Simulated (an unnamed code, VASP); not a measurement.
# Two plane-wave programs on Sr

```xyz
2
Lattice="4.2996 0.0000 0.0000 -2.1498 3.7236 0.0000 0.0000 0.0000 7.7389" Properties=species:S:1:pos:R:3 pbc="T T T"
Sr    0.0000    2.4824    1.9347
Sr    2.1498    1.2412    5.8042
```

Alike in both runs: task single point; functional PBE; k mesh 15 × 15 × 8; occupations gaussian, width 0.15 eV; no spin polarisation.

```csv
,VASP,unnamed code
version,VASP 6.6.1,unnamed code
potentials or method,"VASP PAW PBE potentials, release 64 (Sr_sv)","scalar-relativistic, plane waves, PAW"
plane-wave cutoff (eV),520,420
valence electrons in the cell,20,20
```

|  | VASP | unnamed code | unnamed code less VASP |
| --- | --- | --- | --- |
| gap on the k mesh at the Fermi level (eV) | none | none | - |
| pressure (GPa) | -1.0 | -1.0 | 0.00 |
| traceless stress, the component that is largest in VASP (GPa) | -1.12 | -1.12 | +0.002 |

A gap of «none» marks a metal or a gap that the smearing closes.

How long it took:

- unnamed code: 11 s of wall time on 1 thread of an Arm Neoverse V1, started by `dft run input.yaml --threads 1 --pin off --max-ram 2048MiB --backend cpu --events-out ev --progress --plain --runs-dir out`.

Each run was timed once on a shared host, so it is rough. A time includes anything else that the run computed. The unnamed code was a development build.
